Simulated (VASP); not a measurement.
# InO: single point with PBEsol

The system is InO, a slab with vacuum.

```
CELL_PARAMETERS angstrom
3.45361 0.00000 0.00000
-1.72681 2.99092 0.00000
0.00000 0.00000 15.87710
ATOMIC_POSITIONS crystal
In 0.66667 0.33333 0.59002
In 0.66667 0.33333 0.40998
O 0.00000 0.00000 0.63987
O 0.00000 0.00000 0.36013
```

| Quantity | Value |
| --- | --- |
| Program | VASP 6.6.1 |
| Task | single point |
| Functional | PBEsol |
| Potentials or basis | VASP PAW PBE potentials, release 64 (In_d, O) |
| Cutoff | 520 eV |
| k mesh | 12 × 12 × 2 |
| Occupations | gaussian, width 0.03 eV |
| Spin | no spin polarisation |

```
Largest force          : 0.247 eV/Å
Band gap on the k mesh : 0.32 eV (least direct gap 1.05 eV)
```

Forces on the atoms (eV/Å):
```
In   0.000  0.000  0.036
In   0.000  0.000 -0.036
O    0.000  0.000 -0.247
O    0.000  0.000  0.247
```

Levels at points of the mesh, in eV from the valence-band top:
```tsv
k point	band 15	band 16	band 17	band 18	band 19	band 20	band 21	band 22	band 23	band 24
(0.00, 0.00, 0.00)	-1.72	-1.72	-1.69	-1.69	-0.73	0.32	3.21	6.26	6.31	8.07
(0.50, 0.00, 0.00)	-2.63	-2.62	-2.52	-1.97	-0.23	2.27	4.08	5.30	6.80	8.21
(0.00, 0.00, 0.50)	-1.72	-1.72	-1.69	-1.69	-0.73	0.32	3.21	6.04	6.77	7.35
(0.50, 0.00, 0.50)	-2.63	-2.62	-2.52	-1.97	-0.23	2.27	4.08	5.30	6.80	8.21
```

It took 3.4 min on 1 thread of AMD EPYC 7R13 Processor (Zen 3), on a shared host, peak memory 0.34 GiB.

Caveat: there is no dipole correction, which matters where the two faces differ; the PAW data sets were made with another functional, which shifts forces and pressure a little; spin-orbit coupling is left out, which moves the levels of the heavy elements.
